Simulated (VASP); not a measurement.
# BiMo (rocksalt type) (Fm-3m) in VASP: notebook

Aim: see how the results for BiMo (rocksalt type) move with the level of theory and the settings. Levels: PBEsol, LDA. Tasks: single point.

Program: VASP 6.6.1. These are calculated values, not measurements. Logs are shortened: lines on timing, memory, paths and dates and some standing lists are left out, and cuts for length are marked.

## Step 1: The cell of the first run

Symmetry: Fm-3m, No. 225, cubic system. Conventional cell: a = 5.764 Å, b = 5.764 Å, c = 5.764 Å, α = 90.00°, β = 90.00°, γ = 90.00°. Mo (site symmetry m-3m) has 6 Bi at 2.88 Å within 3.8 Å. Within 3.8 Å of Bi (site symmetry m-3m) lie 6 Mo at 2.88 Å.

## Step 2: Single point, PBEsol (23.94 Å³/atom)

Input file INCAR:

```
SYSTEM = BiMo
PREC     = Accurate       ! precision mode
ENCUT    = 500            ! plane-wave cutoff, eV
EDIFF    = 1E-6           ! SCF threshold, eV
ISMEAR   = -1             ! smearing method
SIGMA    = 0.05           ! smearing width, eV
LREAL    = .FALSE.        ! projectors in reciprocal space
LASPH    = .TRUE.         ! aspherical terms in the spheres
NELM     = 120            ! most SCF steps
ALGO     = Normal         ! electronic algorithm
ISIF     = 2              ! what is computed and relaxed
LWAVE    = .FALSE.        ! write WAVECAR
LCHARG   = .FALSE.        ! write CHGCAR
GGA      = PS             ! functional
NBANDS   = 22             ! bands
GGA_COMPAT= .FALSE.
```

Input file KPOINTS:

```
Automatic mesh
0
G
  12 12 12
  0 0 0
```

Input file POSCAR:

```
BiMo
1.0
    0.0000000000      2.8819129819      2.8819129819
    2.8819129819      0.0000000000      2.8819129819
    2.8819129819      2.8819129819      0.0000000000
Mo Bi
1 1
Direct
    0.0000000000      0.0000000000      0.0000000000
    0.5000000000      0.5000000000      0.5000000000
```

Potentials or basis: VASP PAW PBE potentials, release 64 (Mo_sv, Bi_d).

Started as:

```bash
> cat potpaw_PBE.64/Mo_sv/POTCAR potpaw_PBE.64/Bi_d/POTCAR > POTCAR
> mpirun -np 1 vasp_std > vasp.out
```

OUTCAR:

```text
SYSTEM = BiMo
   PREC = Accurate
   ENCUT = 500
   EDIFF = 1E-6
   ISMEAR = -1
   LREAL = .FALSE.
   LASPH = .TRUE.
   NELM = 120
   ISIF = 2
   GGA = PS

 ion  position               nearest neighbor table
   1  0.000  0.000  0.000-   2 2.88   2 2.88   2 2.88   2 2.88   2 2.88   2 2.88
   2  0.500  0.500  0.500-   1 2.88   1 2.88   1 2.88   1 2.88   1 2.88   1 2.88

  LATTYP: Found a face centered cubic cell.
 ALAT       =     5.7638259638

  Lattice vectors:

 A1 = (   0.0000000000,   2.8819129819,   2.8819129819)
 A2 = (   2.8819129819,   0.0000000000,   2.8819129819)
 A3 = (   2.8819129819,   2.8819129819,   0.0000000000)

Analysis of symmetry for initial positions (statically):
=====================================================================
 Subroutine PRICEL returns:
 Original cell was already a primitive cell.

 Routine SETGRP: Setting up the symmetry group for a
 face centered cubic supercell.

 Subroutine GETGRP returns: Found 48 space group operations
 (whereof 48 operations were pure point group operations)
 out of a pool of 48 trial point group operations.

The static configuration has the point symmetry O_h .

Analysis of symmetry for dynamics (positions and initial velocities):
=====================================================================
 Subroutine PRICEL returns:
 Original cell was already a primitive cell.

 Routine SETGRP: Setting up the symmetry group for a
 face centered cubic supercell.

 Subroutine GETGRP returns: Found 48 space group operations
 (whereof 48 operations were pure point group operations)
 out of a pool of 48 trial point group operations.

The dynamic configuration has the point symmetry O_h .

 Subroutine INISYM returns: Found 48 space group operations
 (whereof 48 operations are pure point group operations),
 and found     1 'primitive' translations

----------------------------------------------------------------------------------------

                                     Primitive cell

  volume of cell :      47.8710

  direct lattice vectors                    reciprocal lattice vectors
     0.000000000  2.881912982  2.881912982    -0.173495870  0.173495870  0.173495870
     2.881912982  0.000000000  2.881912982     0.173495870 -0.173495870  0.173495870
     2.881912982  2.881912982  0.000000000     0.173495870  0.173495870 -0.173495870

  length of vectors
     4.075640425  4.075640425  4.075640425     0.300503662  0.300503662  0.300503662

  position of ions in fractional coordinates (direct lattice)
     0.000000000  0.000000000  0.000000000
     0.500000000  0.500000000  0.500000000

  ion indices of the primitive-cell ions
   primitive index   ion index
                 1           1
                 2           2

----------------------------------------------------------------------------------------

 KPOINTS: Automatic mesh

Automatic generation of k-mesh.
 Grid dimensions read from file:
 generate k-points for:   12   12   12

 Generating k-lattice:

  Cartesian coordinates                     Fractional coordinates (reciprocal lattice)
    -0.014457989  0.014457989  0.014457989     0.083333333  0.000000000  0.000000000
     0.014457989 -0.014457989  0.014457989     0.000000000  0.083333333  0.000000000
     0.014457989  0.014457989 -0.014457989     0.000000000  0.000000000  0.083333333

  Length of vectors
     0.025041972  0.025041972  0.025041972

  Shift w.r.t. Gamma in fractional coordinates (k-lattice)
     0.000000000  0.000000000  0.000000000

 Subroutine IBZKPT returns following result:
 ===========================================

 Found     72 irreducible k-points:

 Following reciprocal coordinates:
            Coordinates               Weight
  0.000000  0.000000  0.000000      1.000000
  0.083333  0.000000  0.000000      8.000000
  0.166667  0.000000  0.000000      8.000000
  0.250000  0.000000  0.000000      8.000000
  0.333333  0.000000  0.000000      8.000000
  0.416667  0.000000  0.000000      8.000000
[... 16 lines left out ...]
  0.500000  0.166667  0.000000     24.000000
 -0.416667  0.166667  0.000000     24.000000
 [... further k-points ...]
   k-points           NKPTS =     72   k-points in BZ     NKDIM =     72   number of bands    NBANDS=     22
   number of dos      NEDOS =    301   number of ions     NIONS =      2
   total plane-waves  NPLWV =  27000
   dimension x,y,z NGX =    30 NGY =   30 NGZ =   30
   dimension x,y,z NGXF=    60 NGYF=   60 NGZF=   60
   ions per type =               1   1
   NGX,Y,Z   is equivalent  to a cutoff of  12.24, 12.24, 12.24 a.u.
   NGXF,Y,Z  is equivalent  to a cutoff of  24.47, 24.47, 24.47 a.u.
 SYSTEM =  BiMo
   PREC   = accura    normal or accurate (medium, high low for compatibility)
   ISTART =      0    job   : 0-new  1-cont  2-samecut
   ICHARG =      2    charge: 1-file 2-atom 10-const
   ISPIN  =      1    spin polarized calculation?
   LNONCOLLINEAR =      F non collinear calculations
   LSORBIT =      F    spin-orbit coupling
   LASPH  =      T    aspherical Exc in radial PAW
   ENCUT  =  500.0 eV  36.75 Ry    6.06 a.u.   7.43  7.43  7.43*2*pi/ulx,y,z
   NELM   =    120;   NELMIN=  2; NELMDL= -5     # of ELM steps
   EDIFF  = 0.1E-05   stopping-criterion for ELM
   LREAL  =      F    real-space projection
   EDIFFG = 0.1E-04   stopping-criterion for IOM
   NSW    =      0    number of steps for IOM
   IBRION =     -1    ionic relax: 0-MD 1-quasi-New 2-CG
   NFREE  =      0    steps in history (QN), initial steepest desc. (CG)
   ISIF   =      2    stress and relaxation
   ISYM   =      2    0-nonsym 1-usesym 2-fastsym
   POTIM  = 0.5000    time-step for ionic-motion
   TEBEG  =    0.0;   TEEND  =   0.0 temperature during run
   PSTRESS=    0.0 pullay stress
   NELECT =      29.0000    total number of electrons
   NUPDOWN=      -1.0000    fix difference up-down
   EMIN   =  10.00;   EMAX   =-10.00  energy-range for DOS
   EFERMI =   0.00;   METHOD = LEGACY
   ISMEAR =    -1;   SIGMA  =   0.05  broadening in eV -4-tet -1-fermi 0-gaus
   EFERMI_NEDOS =   21; number of points for ismear=-14 and -15
   IALGO  =     38    algorithm
   IMIX   =      4    mixing-type and parameters
     AMIX     =   0.40;   BMIX     =  1.00
     AMIX_MAG =   1.60;   BMIX_MAG =  1.00
  volume/ion in A,a.u.               =      23.94       161.52
  Fermi-wavevector in a.u.,A,eV,Ry     =   1.385213  2.617673 26.107073  1.918816
  Thomas-Fermi vector in A             =   2.509645
   LORBIT       =      0    0 simple, 1 ext, 2 COOP (PROOUT), +10 PAW based schemes
   GGA     = PS    functional components
   LHFCALC =     F    Hartree Fock is set to
   AEXX    =    0.0000 exact exchange contribution
   IVDW    =     0    specifies the selected vdW correction
   LEPSILON=     F    determine dielectric tensor
   LRPA    =     F    only Hartree local field effects (RPA)
 non-spin polarized calculation
  energy-cutoff  :      500.00
  volume of cell :       47.87
 maximum number of plane-waves:      1243
 NGX is ok and might be reduce to    30

 number of electron      28.9999996 magnetization

 Free energy of the ion-electron system (eV)
  ---------------------------------------------------
  ext. energy  EPLUGINS =         0.00000000
  ---------------------------------------------------
  free energy    TOTEN  =       -13.53690265 eV

  energy without entropy =      -13.49664756  energy(sigma->0) =      -13.51677510

 E-fermi :   8.9326     XC(G=0): -11.3746

 val. band max:        8.9259110491   @ k =  -0.3333   0.3333   0.1667
 cond. band min:       8.9349291950   @ k =   0.4167   0.3333   0.0000
 fundamental gap:      0.0090181459
 Fermi energy:         8.9326286697

 k-point     1 :       0.0000    0.0000    0.0000
  band No.  band energies     occupation
      1     -51.8849      2.00000
      2     -26.0207      2.00000
      3     -26.0207      2.00000
      4     -26.0207      2.00000
      5     -13.7987      2.00000
      6     -13.7987      2.00000
[... 14 lines left out ...]
     21      19.5937      0.00000
     22      19.5937      0.00000

 k-point     2 :       0.0833    0.0000    0.0000
  band No.  band energies     occupation
      1     -51.8848      2.00000
      2     -26.0232      2.00000
      3     -26.0215      2.00000
      4     -26.0215      2.00000
      5     -13.7957      2.00000
      6     -13.7957      2.00000
[... 14 lines left out ...]
     21      18.8285      0.00000
     22      19.1396      0.00000

 k-point     3 :       0.1667    0.0000    0.0000
  band No.  band energies     occupation
      1     -51.8845      2.00000
      2     -26.0298      2.00000
      3     -26.0234      2.00000
      4     -26.0234      2.00000
      5     -13.7875      2.00000
      6     -13.7875      2.00000
[... 14 lines left out ...]
     21      18.2871      0.00000
     22      18.3249      0.00000

 k-point     4 :       0.2500    0.0000    0.0000
  band No.  band energies     occupation
      1     -51.8841      2.00000
      2     -26.0388      2.00000
      3     -26.0261      2.00000
      4     -26.0261      2.00000
      5     -13.7766      2.00000
      6     -13.7766      2.00000
[... 14 lines left out ...]
     21      17.3505      0.00000
     22      17.3505      0.00000

 k-point     5 :       0.3333    0.0000    0.0000
  band No.  band energies     occupation
      1     -51.8836      2.00000
      2     -26.0479      2.00000
      3     -26.0288      2.00000
      4     -26.0288      2.00000
      5     -13.7662      2.00000
      6     -13.7662      2.00000
[... 14 lines left out ...]
     21      16.4756      0.00000
     22      18.5091      0.00000

 k-point     6 :       0.4167    0.0000    0.0000
  band No.  band energies     occupation
      1     -51.8833      2.00000
      2     -26.0544      2.00000
      3     -26.0307      2.00000
      4     -26.0307      2.00000
      5     -13.7587      2.00000
      6     -13.7587      2.00000
[... 14 lines left out ...]
     21      15.7554      0.00000
     22      19.0753      0.00000

 k-point     7 :       0.5000    0.0000    0.0000
  band No.  band energies     occupation
      1     -51.8832      2.00000
      2     -26.0569      2.00000
      3     -26.0314      2.00000
      4     -26.0314      2.00000
      5     -13.7561      2.00000
      6     -13.7561      2.00000
[... 324 lines left out ...]
      6     -13.7742      2.00000
[... 14 lines left out ...]
     21      17.3158      0.00000
     22      18.5217      0.00000

 k-point    21 :       0.3333    0.1667    0.0000
  band No.  band energies     occupation
      1     -51.8837      2.00000
      2     -26.0438      2.00000
      3     -26.0291      2.00000
      4     -26.0280      2.00000
      5     -13.7800      2.00000
      6     -13.7691      2.00000
[... 14 lines left out ...]
     21      17.8674      0.00000
     22      18.2311      0.00000

 k-point    22 :       0.4167    0.1667    0.0000
  band No.  band energies     occupation
      1     -51.8833      2.00000
      2     -26.0491      2.00000
      3     -26.0323      2.00000
      4     -26.0303      2.00000
      5     -13.7698      2.00000
      6     -13.7661      2.00000
[... 14 lines left out ...]
     21      17.9177      0.00000
     22      18.5402      0.00000

 k-point    23 :       0.5000    0.1667    0.0000
  band No.  band energies     occupation
      1     -51.8831      2.00000
      2     -26.0525      2.00000
      3     -26.0344      2.00000
      4     -26.0318      2.00000
      5     -13.7661      2.00000
      6     -13.7607      2.00000
[... 14 lines left out ...]
     21      17.6395      0.00000
     22      19.3611      0.00000

 k-point    24 :      -0.4167    0.1667    0.0000
  band No.  band energies     occupation
      1     -51.8831      2.00000
      2     -26.0530      2.00000
      3     -26.0347      2.00000
      4     -26.0322      2.00000
      5     -13.7689      2.00000
      6     -13.7549      2.00000
[... 14 lines left out ...]
     21      17.3377      0.00000
     22      19.9366      0.00000

 [... further k-points ...]

------------------------ aborting loop because EDIFF is reached ----------------------------------------

  FORCE on cell =-STRESS in cart. coord.  units (eV):
  Direction    XX          YY          ZZ          XY          YZ          ZX
  --------------------------------------------------------------------------------------
  -------------------------------------------------------------------------------------
  Total       -2.3831722     -2.3831722     -2.3831722      0.0000000      0.0000000      0.0000000
  in kB      -79.7615208    -79.7615208    -79.7615208      0.0000000      0.0000000      0.0000000
  external PRESSURE =     -79.7615208 kB  Pullay stress =       0.0000000 kB

 VOLUME and BASIS-vectors are now :
 -----------------------------------------------------------------------------
  energy-cutoff  :      500.00
  volume of cell :       47.87
      direct lattice vectors                 reciprocal lattice vectors
     0.000000000  2.881912982  2.881912982    -0.173495870  0.173495870  0.173495870
     2.881912982  0.000000000  2.881912982     0.173495870 -0.173495870  0.173495870
     2.881912982  2.881912982  0.000000000     0.173495870  0.173495870 -0.173495870

 POSITION                                       TOTAL-FORCE (eV/Angst)
 -----------------------------------------------------------------------------------
      0.00000      0.00000      0.00000        -0.000000     -0.000000     -0.000000
      2.88191      2.88191      2.88191         0.000000      0.000000      0.000000
 -----------------------------------------------------------------------------------
    total drift:                                0.000000      0.000000      0.000000

  FREE ENERGIE OF THE ION-ELECTRON SYSTEM (eV)
  ---------------------------------------------------
  free  energy   TOTEN  =       -13.5369026469 eV

  energy  without entropy=      -13.4966475624  energy(sigma->0) =      -13.51677510
```

Wall time 39 s (1 thread of Intel Xeon (Emerald Rapids), shared host); peak memory 0.22 GiB.

What came out:

```yaml
Free_energy: -13.5369 eV
Pressure: -8.0 GPa
Band_gap_on_the_k_mesh: zero (an odd number of electrons rules out a gap without spin polarisation)
```

Levels at points of the mesh, in eV from the Fermi level:
| k point | band 11 | band 12 | band 13 | band 14 | band 15 | band 16 | band 17 | band 18 | band 19 | band 20 |
| --- | --- | --- | --- | --- | --- | --- | --- | --- | --- | --- |
| (0.00, 0.00, 0.00) | -1.01 | -1.01 | -1.01 | -0.58 | -0.58 | 1.33 | 1.33 | 1.33 | 3.91 | 6.72 |
| (0.50, 0.00, 0.00) | -5.64 | -3.10 | -3.10 | -0.07 | -0.07 | 0.46 | 3.56 | 5.74 | 5.74 | 6.43 |
| (0.50, 0.50, 0.00) | -4.09 | -2.06 | -1.11 | -1.11 | -0.09 | 0.39 | 0.39 | 1.28 | 2.70 | 8.22 |

Caveat: the cell stands under tension; the PAW data sets were made with another functional, which shifts forces and pressure a little; spin-orbit coupling is left out, which moves the levels of the heavy elements.

(Continued in part 2 of 2.)
